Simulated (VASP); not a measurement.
Set up this calculation in VASP 6.6.1, as the native input.

```yaml
Task: single point
Functional: revPBE
Dispersion: D3(BJ)
Potentials_or_basis: VASP PAW PBE potentials, release 64 (Cu_sv_GW, O_h)
Cutoff: 1340 eV
k_mesh: 10 × 10 × 5
Occupations: fermi-dirac, width 0.05 eV
Spin: no spin polarisation
Dipole_correction: no
Further_INCAR_settings: ALGO = Normal; EDIFF = 1e-06; NBANDS = 33
```

The structure of CuO lies in POSCAR:

```
CuO
1.0
    2.0522070999     -2.0436168346      0.1582398579
    2.0522070999      2.0436168346      0.1582398579
   -0.4031324748      0.0000000000      5.1524302789
Cu O
2 2
Direct
    0.5000000000      0.0000000000      0.5000000000
    0.0000000000      0.5000000000      0.0000000000
    0.4996618142      0.5003381858      0.7500000000
    0.5003381858      0.4996618142      0.2500000000
```

These files were run (other wordings do the same):

INCAR

```
PREC     = Accurate       # precision mode
ENCUT    = 1340           # plane-wave cutoff, eV
EDIFF    = 1E-6           # SCF threshold, eV
ISMEAR   = -1             # smearing method
SIGMA    = 0.05           # smearing width, eV
LREAL    = F              # projectors in reciprocal space
LASPH    = T              # aspherical terms in the spheres
NELM     = 120            # most SCF steps
ALGO     = Normal         # electronic algorithm
ISIF     = 2              # what is computed and relaxed
LWAVE    = F              # write WAVECAR
LCHARG   = F              # write CHGCAR
GGA      = RE             # functional
IVDW     = 12             # dispersion correction
NBANDS   = 33             # bands
GGA_COMPAT= F
```

KPOINTS

```
Automatic mesh
0
Gamma
  10 10 5
```

Potentials or basis: VASP PAW PBE potentials, release 64 (Cu_sv_GW, O_h).

Launch:

```console
$ cat potpaw_PBE.64/Cu_sv_GW/POTCAR potpaw_PBE.64/O_h/POTCAR > POTCAR
$ mpirun -np 1 vasp_std > vasp.out
```

Results of the run:

```
Pressure                   : -0.2 GPa
Band gap on the k mesh     : zero (bands 25 and 26 overlap by 0.92 eV)
Dispersion energy per atom : -0.520 eV
```

Caveat: the PAW data sets were made with another functional, which shifts forces and pressure a little; semilocal functionals often make such compounds metallic where correlation or magnetic order opens a gap, which also shifts bond lengths.

It took 8.3 min on 1 thread of Intel(R) Xeon(R) Platinum 8559C (Emerald Rapids), with other jobs on the host, peak memory 0.86 GiB.
